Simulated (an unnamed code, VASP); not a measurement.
# Two plane-wave programs on WS2

POSCAR

```
WS2
1.0
    1.5985959961      0.9229498287      6.0871024718
   -1.5985959961      0.9229498287      6.0871024718
    0.0000000000     -1.8458996574      6.0871024718
W S
1 2
Direct
    0.0000000000      0.0000000000      0.0000000000
    0.2477300226      0.2477300226      0.2477300226
    0.7522699774      0.7522699774      0.7522699774
```

File INCAR.step1:

```
PREC     = Accurate       # precision mode
ENCUT    = 520            # plane-wave cutoff, eV
ISMEAR   = -1             # smearing method
SIGMA    = 0.02           # smearing width, eV
LREAL    = False          # projectors in reciprocal space
LASPH    = True           # aspherical terms in the spheres
NELM     = 60             # most SCF steps
NBANDS   = 20             # bands
GGA      = PE             # functional
ALGO     = Normal         # electronic algorithm
EDIFF    = 1E-4           # SCF threshold, eV
LWAVE    = True           # write WAVECAR
LCHARG   = False          # write CHGCAR
```

The input INCAR.step2:

```
PREC     = Accurate       # precision mode
ENCUT    = 520            # plane-wave cutoff, eV
EDIFF    = 1E-7           # SCF threshold, eV
ISMEAR   = -1             # smearing method
SIGMA    = 0.02           # smearing width, eV
LREAL    = False          # projectors in reciprocal space
LASPH    = True           # aspherical terms in the spheres
NELM     = 60             # most SCF steps
ALGO     = Normal         # electronic algorithm
ISIF     = 2              # what is computed and relaxed
LWAVE    = False          # write WAVECAR
LCHARG   = False          # write CHGCAR
METAGGA  = R2SCAN         # meta-GGA
LMIXTAU  = True         
NBANDS   = 20             # bands
ISTART   = 1
```

The input KPOINTS:

```
Automatic mesh
0
Gamma
  10 10 10
```

Input for the unnamed code:

```yaml
crystal:
  lattice:
    - [1.5985959961, 0.9229498287, 6.0871024718]
    - [-1.5985959961, 0.9229498287, 6.0871024718]
    - [0.0, -1.8458996574, 6.0871024718]
  atoms:
    - { symbol: W, position: [0.0, 0.0, 0.0] }
    - { symbol: S, position: [0.2477300226, 0.2477300226, 0.2477300226] }
    - { symbol: S, position: [0.7522699774, 0.7522699774, 0.7522699774] }
kpoints:
  mp_grid: { grid: [10, 10, 10] }
  band_path:
    path:
      - [0.0, 0.0, 0.0]
      - [0.5, 0.5, 0.5]
      - [0.8180068082, 0.1819931918, 0.5]
      - [0.5, -0.1819931918, 0.1819931918]
      - [0.5, 0.0, 0.0]
      - [0.3409965959, -0.3409965959, 0.0]
      - [0.6590034041, 0.0, 0.3409965959]
      - [0.5, 0.0, 0.5]
      - [0.5, -0.1637938726, 0.1637938726]
    npoints: 1
hamiltonian:
  xc: r2scan
scf:
  occupations: { method: fermi_dirac, width: 0.02 }
  n_extra_bands: 4
output:
  forces: true
  stress: true
  eigenvalues: true
  write_density: true
  write_potential: true
  elf: true
  volumetric_format: npy
```

Alike in both runs: task single point; functional r2SCAN; k mesh 10 × 10 × 10; occupations fermi-dirac, width 0.02 eV; no spin polarisation.

```csv
,VASP,unnamed code
version,VASP 6.6.1,unnamed code
potentials or method,"VASP PAW PBE potentials, release 64 (W_sv, S)","plane waves, PAW"
plane-wave cutoff (eV),520,500
valence electrons in the cell,26,26
```

VASP gave:

```
pressure (GPa)                     : 1.4
rms of the force components (eV/Å) : 0.032
```

What did the unnamed code give for the same quantities?

Pressure (GPa): 1.3; rms of the force components (eV/Å): 0.037.

VASP's potentials were made for PBE, not for r2SCAN. Atom by atom the forces differ by 0.004 eV/Å (rms over components).

Spin-orbit coupling is off throughout.

Cost of the runs:

- unnamed code: 11 s of wall time on 2 threads of an Arm Neoverse V1, started by `dft run input.yaml --threads 2 --pin off --max-ram 2211MiB --backend cpu --events-out ev --progress --plain --runs-dir out`.

Each time is that of a single run on a shared host, so it is rough. A time includes anything else that the run computed. The unnamed code was a development build.
